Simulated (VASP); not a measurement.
Al2O3: single point with LDA

The system is Al2O3.

```xyz
5
Lattice="2.9767 0.0000 0.0000 -1.4883 2.5779 0.0000 0.0000 0.0000 7.4723" Properties=species:S:1:pos:R:3 pbc="T T T"
Al    0.0000    0.0000    2.0769
Al    0.0000    0.0000    5.3954
O     0.0000    1.7186    1.4903
O     1.4883    0.8593    5.9819
O     0.0000    0.0000    3.7361
```

```
Program             : VASP 6.6.1
Task                : single point
Functional          : LDA
Potentials or basis : VASP PAW LDA potentials, release 64 (Al, O)
Cutoff              : 600 eV
k mesh              : 7 × 7 × 3
Occupations         : gaussian, width 0.01 eV
Spin                : no spin polarisation
```

| Item | Value |
| --- | --- |
| Pressure | -1.2 GPa |
| Largest force | 0.285 eV/Å |
| Band gap on the k mesh | 2.48 eV |

Forces on the atoms (eV/Å):
```
Al   0.000  0.000 -0.285
Al   0.000  0.000  0.285
O    0.000  0.000  0.098
O    0.000  0.000 -0.098
O    0.000  0.000  0.000
```

Stress tensor (GPa, compression positive):
```
-2.04  0.00  0.00
 0.00 -2.04  0.00
 0.00  0.00  0.52
```

Levels at points of the mesh, in eV from the valence-band top:
```csv
k point,band 9,band 10,band 11,band 12,band 13,band 14,band 15,band 16
"(0.00, 0.00, 0.00)",-3.75,-2.36,0.00,0.00,2.48,4.53,7.42,10.58
```

Wall time 24 s on 1 thread of Intel(R) Xeon(R) Processor (Emerald Rapids), with other jobs on the host, peak memory 0.16 GiB.
